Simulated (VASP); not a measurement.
Write the native input for VASP 6.6.1 that does the following.

* Task: single point
* Functional: PBE
* Potentials or basis: VASP PAW PBE potentials, release 64 (Tl_d, Ga_d, Se)
* Cutoff: 500 eV
* k mesh: 4 × 4 × 2
* Occupations: gaussian, width 0.2 eV
* Spin: no spin polarisation
* Dipole correction: no
* Further INCAR settings: ALGO = Normal; EDIFF = 1e-06; NBANDS = 55

The structure of TlGaSe3 lies in POSCAR:

```
TlGaSe3
1.0
    0.0000000000      5.1030340044      0.0000000000
    0.0000000000      0.0000000000      5.1030340044
   10.2060680089      0.0000000000      0.0000000000
Tl Ga Se
2 2 6
Direct
    0.5000000000      0.5000000000      0.2500000000
    0.5000000000      0.5000000000      0.7500000000
    1.0000000000      1.0000000000      0.0000000000
    1.0000000000      1.0000000000      0.5000000000
    1.0000000000      1.0000000000      0.2500000000
    1.0000000000      0.0000000000      0.7500000000
    0.5000000000      0.0000000000      0.0000000000
    0.5000000000      0.0000000000      0.5000000000
    1.0000000000      0.5000000000      0.0000000000
    1.0000000000      0.5000000000      0.5000000000
```

These files were run (other wordings do the same):

INCAR

```
PREC = Accurate ; ENCUT = 500
EDIFF = 1E-6 ; ISMEAR = 0
SIGMA = 0.2 ; LREAL = F
LASPH = T ; NELM = 120
ALGO = Normal ; ISIF = 2
LWAVE = F ; LCHARG = F
GGA = PE ; NBANDS = 55
GGA_COMPAT = F
```

KPOINTS

```
regular mesh
0
Gamma
  4 4 2
```

Potentials or basis: VASP PAW PBE potentials, release 64 (Tl_d, Ga_d, Se).

Command:

```bash
$ cat potpaw_PBE.64/Tl_d/POTCAR potpaw_PBE.64/Ga_d/POTCAR potpaw_PBE.64/Se/POTCAR > POTCAR
$ mpirun -np 1 vasp_std > vasp.out
```

It gave:

| Item | Value |
| --- | --- |
| Pressure | 0.3 GPa |
| Band gap on the k mesh | zero (bands 44 and 45 overlap by 1.16 eV) |

Caveat: spin-orbit coupling is left out, which moves the levels of the heavy elements.

It took 3.4 min on 1 thread of Intel Xeon 8259CL (shared host), peak memory 0.43 GiB.
